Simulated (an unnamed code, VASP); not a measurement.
## Ta: VASP beside the unnamed code

```
CELL_PARAMETERS angstrom
-1.62032 1.62032 1.65128
1.62032 -1.62032 1.65128
1.68224 1.68224 -1.65128
ATOMIC_POSITIONS crystal
Ta 0.00000 0.00000 0.00000
```

Change from the starting cell: strain +0.0375 x Voigt [0, 0, 0, 0, 0, 1], atoms carried along.

Alike in both runs: task single point; functional PBEsol; k mesh 20 × 20 × 20; occupations gaussian, width 0.15 eV; no spin polarisation.

|  | VASP | unnamed code |
| --- | --- | --- |
| version | VASP 6.6.1 | unnamed code |
| potentials or method | VASP PAW PBE potentials, release 64 (Ta_pv) | scalar-relativistic, plane waves, PAW |
| plane-wave cutoff (eV) | 520 | 420 |
| valence electrons in the cell | 11 | 13 |

The unnamed code gave:

```
gap on the k mesh at the Fermi level (eV)                     : none
pressure (GPa)                                                : -3.6
traceless stress, the component that is largest in VASP (GPa) : -2.79
```

Q: Which values does VASP return?

A: gap on the k mesh at the Fermi level (eV): none; pressure (GPa): -3.5; traceless stress, the component that is largest in VASP (GPa): -2.81.

VASP's potentials were made for PBE, not for PBEsol. A gap of «none» marks a metal or a gap that the smearing closes. VASP's potentials hold 11 valence electrons a cell and the unnamed code's 13, so a difference there can come from the potentials and not from the codes.

Spin-orbit coupling is off throughout.

How long it took:

- unnamed code: 28 s of wall time on 1 thread of an Intel Xeon at 2.5 GHz (Skylake/Cascade Lake), started by `dft run input.yaml --threads 1 --pin off --max-ram 2560MiB --backend cpu --events-out ev --progress --plain --runs-dir out`.

Each time is that of a single run on a shared host, so it is rough. A time includes anything else that the run computed. The unnamed code was a development build. These times show the scale of the cost.
